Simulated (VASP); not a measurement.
A run of VASP 6.6.1 is set up as follows.

The input POSCAR:

```
AgBr
1.0
    4.0921162106      0.0000000000      0.0414619171
    0.0000000000      4.0919047452      0.0000000000
   -0.0576709922      0.0000000000      5.7835259946
Ag Br
2 2
Direct
    0.7499714259      0.7500000000      0.7499778862
    0.2500285741      0.2500000000      0.2500221138
    0.2499845032      0.2500000000      0.7500035515
    0.7500154968      0.7500000000      0.2499964485
```

Contents of INCAR.step1:

```
SYSTEM = AgBr
PREC = Accurate ; ENCUT = 440
EDIFF = 1E-5 ; ISMEAR = 0
SIGMA = 0.01 ; LREAL = .FALSE.
LASPH = .TRUE. ; NELM = 120
ALGO = Normal ; ISIF = 2
LWAVE = .TRUE. ; LCHARG = .FALSE.
NBANDS = 26 ; GGA = PE
GGA_COMPAT = .FALSE. ; KPAR = 4
```

The input INCAR.step2:

```
SYSTEM = AgBr
PREC = Accurate ; ENCUT = 440
EDIFF = 1E-6 ; ISMEAR = 0
SIGMA = 0.01 ; LREAL = .FALSE.
LASPH = .TRUE. ; NELM = 120
ALGO = Normal ; ISIF = 2
LWAVE = .FALSE. ; LCHARG = .FALSE.
METAGGA = R2SCAN ; LHFCALC = .TRUE.
AEXX = 0.1 ; LMIXTAU = .TRUE.
PRECFOCK = Normal ; NBANDS = 26
ISTART = 1 ; GGA_COMPAT = .FALSE.
KPAR = 4
```

File KPOINTS:

```
Automatic mesh
0
G
  4 4 4
  0 0 0
```

Potentials or basis: VASP PAW PBE potentials, release 64 (Ag, Br).

The run is started by

```console
$ cat potpaw_PBE.64/Ag/POTCAR potpaw_PBE.64/Br/POTCAR > POTCAR
$ cp INCAR.step1 INCAR
$ mpirun -np 4 vasp_std > vasp.out
$ cp INCAR.step2 INCAR
$ mpirun -np 4 vasp_std > vasp.out
```

Problem. Estimate the pressure.

Solution. 0.0 GPa.

Problem. Predict the band gap on the k mesh.

Solution. 1.97 eV.

Stress tensor (GPa, compression positive):
```
 0.08  0.00  0.00
 0.00  0.09  0.00
 0.00  0.00 -0.07
```

Caveat: the PAW data sets were made with another functional, which shifts forces and pressure a little. A k mesh can miss the band edges.

The r2SCANh single point behind this (4 atoms in its input) took 34 min of wall time on 4 MPI ranks of Intel Xeon Platinum 8488C (Sapphire Rapids). The host was shared with other jobs.
